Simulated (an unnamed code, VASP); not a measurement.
## One calculation of Si, two programs

```
Si
1.0
     2.71057    0.00000    0.00000
    -1.35529    2.34742    0.00000
     0.00000    0.00000    9.00398
Si
4
Direct
  0.00000 0.00000 0.00000
  0.00000 0.00000 0.50000
  0.33333 0.66667 0.25000
  0.66667 0.33333 0.75000
```

Alike in both runs: task single point; functional r2SCAN; k mesh 15 × 15 × 4; occupations fermi-dirac, width 0.1 eV; no spin polarisation.

|  | VASP | unnamed code |
| --- | --- | --- |
| version | VASP 6.6.1 | unnamed code |
| potentials or method | VASP PAW PBE potentials, release 64 (Si) | plane waves (500 eV) with PAW, scalar-relativistic |
| plane-wave cutoff (eV) | 520 | 500 |
| valence electrons in the cell | 16 | 16 |

VASP gave:

```
pressure (GPa)                                                : -3.2
traceless stress, the component that is largest in VASP (GPa) : 1.98
```

Problem. Which values does the unnamed code return?

Solution. Pressure (GPa): -3.3; traceless stress, the component that is largest in VASP (GPa): 1.97.

VASP's potentials were made for PBE, not for r2SCAN.

How long it took:

- unnamed code: 17 s of wall time on 1 thread of an Intel Xeon Platinum 8259CL (Skylake/Cascade Lake), started by `dft run input.yaml --threads 1 --pin off --max-ram 3584MiB --backend cpu --events-out ev --progress --plain --runs-dir out`.

Each run was timed once on a host shared with other jobs, which can slow it. A time includes anything else that the run computed. The unnamed code was a development build.
